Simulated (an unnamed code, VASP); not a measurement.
# Zn2SiN2: VASP beside the unnamed code

Contents of INCAR:

```
PREC = Accurate
ENCUT = 600
EDIFF = 1E-7
ISMEAR = 0
SIGMA = 0.1
LREAL = False
LASPH = True
NELM = 100
ALGO = Normal
ISIF = 3
LWAVE = False
LCHARG = False
GGA = PE
IBRION = 2
NSW = 90
EDIFFG = -0.04
```

KPOINTS

```
Automatic mesh
0
Gamma
  6 6 4
```

POSCAR

```
Zn2SiN2
1.0
    3.5797990700      0.0000000000      0.0000000000
   -1.7898995300      3.1001969300      0.0000000000
    0.0000000000      0.0000000000      7.1426729900
Zn Si N
2 1 2
Direct
    0.0000000000      0.0000000000      0.7924642500
    0.0000000000      0.0000000000      0.2075357500
    0.0000000000      0.0000000000      0.0000000000
    0.0000000000      0.0000000000      0.4052762900
    0.0000000000      0.0000000000      0.5947237100
```

Input for the unnamed code:

```yaml
crystal:
  lattice:
    - [3.57979907, 0.0, 0.0]
    - [-1.78989953, 3.10019693, 0.0]
    - [0.0, 0.0, 7.14267299]
  atoms:
    - { symbol: Zn, position: [0.0, 0.0, 0.79246425] }
    - { symbol: Zn, position: [0.0, 0.0, 0.20753575] }
    - { symbol: Si, position: [0.0, 0.0, 0.0] }
    - { symbol: "N", position: [0.0, 0.0, 0.40527629] }
    - { symbol: "N", position: [0.0, 0.0, 0.59472371] }
basis:
  ecutwfc: 420
kpoints:
  mp_grid: { grid: [6, 6, 4] }
hamiltonian:
  xc: pbe
scf:
  occupations: { method: gaussian, width: 0.1 }
  lower_state_search: "off"
output:
  forces: true
  stress: true
  eigenvalues: true
relax:
  adjacent_minimum: "off"
  f_tol: 0.04
  max_steps: 70
  cell: { stress_tol: 0.4 }
```

Alike in both runs: task relaxation of cell and atoms; functional PBE; k mesh 6 × 6 × 4; occupations gaussian, width 0.1 eV; no spin polarisation.

|  | VASP | unnamed code |
| --- | --- | --- |
| version | VASP 6.6.1 | unnamed code |
| potentials or method | VASP PAW PBE potentials, release 64 (Zn, Si, N) | scalar-relativistic, plane waves, PAW |
| plane-wave cutoff (eV) | 600 | 420 |
| valence electrons in the cell | 38 | 38 |

```csv
,VASP,unnamed code,unnamed code less VASP
"gap on the k mesh at the Fermi level, each at its own relaxed structure (eV)",none,none,-
relaxed volume (Å³/atom),13.75,18.19,+4.447
relaxed length of the cell vector where the two differ most in proportion (Å),10.046,13.748,+3.7016
```

A gap of «none» marks a metal or a gap that the smearing closes. One of these differences is far larger than is usual between the two programs; its cause wasn't traced.

How long it took:

|  | VASP | unnamed code |
| --- | --- | --- |
| wall time | not given | 89 s |
| run on | 1 core | 1 thread |
| processor | AMD EPYC 9R45 (Zen 5) | Arm Neoverse V2 |
| launch command | `mpirun -np 1 vasp_std > vasp.out` | `dft run input.yaml --threads 1 --pin off --max-ram 2560MiB --backend cpu --events-out ev --progress --plain --runs-dir out` |

Each run was timed once on a host shared with other jobs, which can slow it. The unnamed code's time covers its whole relaxation, of 37 steps. The unnamed code was a development build. These times show the scale of the cost.
